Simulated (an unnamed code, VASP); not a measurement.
**BeS: VASP beside the unnamed code**

POSCAR

```
BeS
1.0
    0.0446385430      2.4302586488      2.4302586488
    2.4302586488      0.0446385430      2.4302586488
    2.4302586488      2.4302586488      0.0446385430
Be S
1 1
Direct
    0.0009896310      0.0009896310      0.0009896310
    0.2490103690      0.2490103690      0.2490103690
```

Contents of INCAR.step1:

```
SYSTEM = BeS
ALGO = Normal
EDIFF = 1E-5
ENCUT = 520
GGA = PE
ISIF = 2
ISMEAR = 0
LASPH = .True.
LCHARG = .False.
LREAL = .False.
LWAVE = .True.
NBANDS = 11
NELM = 100
PREC = Accurate
SIGMA = 0.01
```

Contents of INCAR.step2:

```
SYSTEM = BeS
ALGO = Normal
EDIFF = 1E-6
ENCUT = 520
GGA = PE
HFSCREEN = 0.2079
ISIF = 2
ISMEAR = 0
ISTART = 1
LASPH = .True.
LCHARG = .False.
LHFCALC = .True.
LREAL = .False.
LWAVE = .False.
NBANDS = 11
NELM = 100
PREC = Accurate
PRECFOCK = Normal
SIGMA = 0.01
```

File KPOINTS:

```
k-points
0
Gamma
  6 6 6
  0 0 0
```

Input for the unnamed code:

```yaml
crystal:
  lattice:
    - [0.044638543, 2.4302586488, 2.4302586488]
    - [2.4302586488, 0.044638543, 2.4302586488]
    - [2.4302586488, 2.4302586488, 0.044638543]
  atoms:
    - { symbol: Be, position: [0.000989631, 0.000989631, 0.000989631] }
    - { symbol: S, position: [0.249010369, 0.249010369, 0.249010369] }
kpoints:
  mp_grid: { grid: [6, 6, 6] }
  band_path:
    path:
      - [0.0, 0.0, 0.0]
      - [-0.5, -0.5, 0.0]
      - [-0.375, -0.375, 0.25]
      - [-0.375, 0.0, 0.375]
      - [0.0, 0.0, 0.5]
      - [-0.5, -0.25, 0.25]
      - [-0.0375, 0.0, 0.0375]
      - [0.0, 0.5, 0.5]
    npoints: 1
hamiltonian:
  xc: hse06
scf:
  occupations: { method: fixed }
  n_extra_bands: 4
output:
  forces: true
  stress: true
  eigenvalues: true
```

Change from the starting cell: epitaxial_111 strain -2.0%.

Alike in both runs: task single point; functional HSE06; k mesh 6 × 6 × 6; no spin polarisation.

|  | VASP | unnamed code |
| --- | --- | --- |
| version | VASP 6.6.1 | unnamed code |
| potentials or method | VASP PAW PBE potentials, release 64 (Be, S) | plane waves, PAW |
| plane-wave cutoff (eV) | 520 | 420 |
| occupations | gaussian, width 0.01 eV | fixed |
| valence electrons in the cell | 8 | 8 |

|  | VASP | unnamed code | unnamed code less VASP |
| --- | --- | --- | --- |
| gap on the k mesh at the Fermi level (eV) | 3.91 | 3.92 | +0.010 |
| pressure (GPa) | 2.3 | 2.5 | +0.16 |
| traceless stress, the component that is largest in VASP (GPa) | -1.70 | -1.70 | -0.003 |

The unnamed code's warnings: stress exchange threshold loose, stress scf threshold loose.

How long it took:

- unnamed code: 11 s of wall time on 1 NVIDIA H100 GPU, with 2 threads of an AMD EPYC 7R13 (Zen 3).

Each run was timed once on a shared host, so it is rough. A time includes anything else that the run computed. The unnamed code was a development build. These times show the scale of the cost.
